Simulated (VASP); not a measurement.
# TeWSe (r.a): single point with PBEsol+D4

Slab: TeWSe (r.a), a slab with vacuum.

```
Se W Te
1.0
     3.35654    0.00000    0.00000
    -1.67827    2.90685    0.00000
     0.00000    0.00000   21.68000
Se W Te
1 1 1
Cartesian
  1.6783 0.9689 7.4270
  0.0000 1.9379 9.0530
  1.6783 0.9689 10.9300
```

```
Program                : VASP 6.6.1
Task                   : single point
Functional             : PBEsol
Dispersion             : D4
Potentials or basis    : VASP PAW PBE potentials, release 64 (Se, W_sv, Te)
Cutoff                 : 400 eV
k mesh                 : 12 × 12 × 1
Occupations            : gaussian, width 0.04 eV
Spin                   : no spin polarisation
Dipole correction      : yes
Further INCAR settings : ALGO = Normal; EDIFF = 1e-06; NBANDS = 20; NELMDL = -8
```

* Largest force: 0.042 eV/Å
* Band gap on the k mesh: 1.50 eV, indirect (least direct gap 1.59 eV)
* Dispersion energy per atom: -0.214 eV

Forces on the atoms (eV/Å):
```
Se   0.000  0.000 -0.042
W    0.000  0.000  0.026
Te   0.000  0.000  0.016
```

Levels at points of the mesh, in eV from the valence-band top:
```
           k point  band 11  band 12  band 13  band 14  band 15  band 16
(0.00, 0.00, 0.00)    -0.72    -0.72    -0.33     3.08     3.08     3.96
(0.50, 0.00, 0.00)    -2.03    -0.93    -0.41     2.36     2.38     3.41
```

Wall time 2.6 min on 1 thread of Intel Xeon 8259CL, on a shared host, peak memory 0.3 GiB.

Caveat: the PAW data sets were made with another functional, which shifts forces and pressure a little; spin-orbit coupling is left out, which moves the levels of the heavy elements.
